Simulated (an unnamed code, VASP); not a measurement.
## MgO in VASP and in the unnamed code

```
CELL_PARAMETERS angstrom
0.00000 8.50876 8.50876
8.50876 0.00000 8.50876
8.50876 8.50876 0.00000
ATOMIC_POSITIONS crystal
Mg 0.00000 0.00000 0.00000
Mg 0.00000 0.00000 0.25000
Mg 0.00000 0.00000 0.50000
Mg 0.00000 0.00000 0.75000
Mg 0.00000 0.25000 0.00000
Mg 0.00000 0.25000 0.25000
Mg 0.00000 0.25000 0.50000
Mg 0.00000 0.25000 0.75000
Mg 0.00000 0.50000 0.00000
Mg 0.00000 0.50000 0.25000
Mg 0.00000 0.50000 0.50000
Mg 0.00000 0.50000 0.75000
Mg 0.00000 0.75000 0.00000
Mg 0.00000 0.75000 0.25000
Mg 0.00000 0.75000 0.50000
Mg 0.00000 0.75000 0.75000
Mg 0.25000 0.00000 0.00000
Mg 0.25000 0.00000 0.25000
Mg 0.25000 0.00000 0.50000
Mg 0.25000 0.00000 0.75000
Mg 0.25000 0.25000 0.00000
Mg 0.25000 0.25000 0.25000
Mg 0.25000 0.25000 0.50000
Mg 0.25000 0.25000 0.75000
Mg 0.25000 0.50000 0.00000
Mg 0.25000 0.50000 0.25000
Mg 0.25000 0.50000 0.50000
Mg 0.25000 0.50000 0.75000
Mg 0.25000 0.75000 0.00000
Mg 0.25000 0.75000 0.25000
Mg 0.25000 0.75000 0.50000
Mg 0.25000 0.75000 0.75000
Mg 0.50000 0.00000 0.00000
Mg 0.50000 0.00000 0.25000
Mg 0.50000 0.00000 0.50000
Mg 0.50000 0.00000 0.75000
Mg 0.50000 0.25000 0.00000
Mg 0.50000 0.25000 0.25000
Mg 0.50000 0.25000 0.50000
Mg 0.50000 0.25000 0.75000
Mg 0.50000 0.50000 0.00000
Mg 0.50000 0.50000 0.25000
Mg 0.50000 0.50000 0.50000
Mg 0.50000 0.50000 0.75000
Mg 0.50000 0.75000 0.00000
Mg 0.50000 0.75000 0.25000
Mg 0.50000 0.75000 0.50000
Mg 0.50000 0.75000 0.75000
Mg 0.75000 0.00000 0.00000
Mg 0.75000 0.00000 0.25000
Mg 0.75000 0.00000 0.50000
Mg 0.75000 0.00000 0.75000
Mg 0.75000 0.25000 0.00000
Mg 0.75000 0.25000 0.25000
Mg 0.75000 0.25000 0.50000
Mg 0.75000 0.25000 0.75000
Mg 0.75000 0.50000 0.00000
Mg 0.75000 0.50000 0.25000
Mg 0.75000 0.50000 0.50000
Mg 0.75000 0.50000 0.75000
Mg 0.75000 0.75000 0.00000
Mg 0.75000 0.75000 0.25000
Mg 0.75000 0.75000 0.50000
Mg 0.75000 0.75000 0.75000
O 0.12500 0.12500 0.12500
O 0.12500 0.12500 0.37500
O 0.12500 0.12500 0.62500
O 0.12500 0.12500 0.87500
O 0.12500 0.37500 0.12500
O 0.12500 0.37500 0.37500
O 0.12500 0.37500 0.62500
O 0.12500 0.37500 0.87500
O 0.12500 0.62500 0.12500
O 0.12500 0.62500 0.37500
O 0.12500 0.62500 0.62500
O 0.12500 0.62500 0.87500
O 0.12500 0.87500 0.12500
O 0.12500 0.87500 0.37500
O 0.12500 0.87500 0.62500
O 0.12500 0.87500 0.87500
O 0.37500 0.12500 0.12500
O 0.37500 0.12500 0.37500
O 0.37500 0.12500 0.62500
O 0.37500 0.12500 0.87500
O 0.37500 0.37500 0.12500
O 0.37500 0.37500 0.37500
O 0.37500 0.37500 0.62500
O 0.37500 0.37500 0.87500
O 0.37500 0.62500 0.12500
O 0.37500 0.62500 0.37500
O 0.37500 0.62500 0.62500
O 0.37500 0.62500 0.87500
O 0.37500 0.87500 0.12500
O 0.37500 0.87500 0.37500
O 0.37500 0.87500 0.62500
O 0.37500 0.87500 0.87500
O 0.62500 0.12500 0.12500
O 0.62500 0.12500 0.37500
O 0.62500 0.12500 0.62500
O 0.62500 0.12500 0.87500
O 0.62500 0.37500 0.12500
O 0.62500 0.37500 0.37500
O 0.62500 0.37500 0.62500
O 0.62500 0.37500 0.87500
O 0.62500 0.62500 0.12500
O 0.62500 0.62500 0.37500
O 0.62500 0.62500 0.62500
O 0.62500 0.62500 0.87500
O 0.62500 0.87500 0.12500
O 0.62500 0.87500 0.37500
O 0.62500 0.87500 0.62500
O 0.62500 0.87500 0.87500
O 0.87500 0.12500 0.12500
O 0.87500 0.12500 0.37500
O 0.87500 0.12500 0.62500
O 0.87500 0.12500 0.87500
O 0.87500 0.37500 0.12500
O 0.87500 0.37500 0.37500
O 0.87500 0.37500 0.62500
O 0.87500 0.37500 0.87500
O 0.87500 0.62500 0.12500
O 0.87500 0.62500 0.37500
O 0.87500 0.62500 0.62500
O 0.87500 0.62500 0.87500
O 0.87500 0.87500 0.12500
O 0.87500 0.87500 0.37500
O 0.87500 0.87500 0.62500
O 0.87500 0.87500 0.87500
```

Alike in both runs: task single point; functional r2SCAN; k mesh 1 × 1 × 1; no spin polarisation.

|  | VASP | unnamed code |
| --- | --- | --- |
| version | VASP 6.6.1 | unnamed code |
| potentials or method | VASP PAW PBE potentials, release 64 (Mg, O) | plane-wave PAW DFT |
| plane-wave cutoff (eV) | 520 | 500 |
| occupations | gaussian, width 0.01 eV | fixed |
| valence electrons in the cell | 512 | 1024 |

VASP gave:

- pressure (GPa): -6.6

Question: Which values does the unnamed code return?

Answer: Pressure (GPa): -5.1.

VASP's potentials were made for PBE, not for r2SCAN. VASP's potentials hold 512 valence electrons a cell and the unnamed code's 1024, so a difference there can come from the potentials and not from the codes.

The k mesh is coarse, so the values compare programs but aren't converged.

How long it took:

- unnamed code: 3 s of wall time on 1 NVIDIA H100 GPU, with 4 threads of an AMD EPYC 7R13 (Zen 3).

Each time is that of a single run on a shared host, so it is rough. A run may also have computed things that aren't shown. The unnamed code was a development build. These times show the scale of the cost.
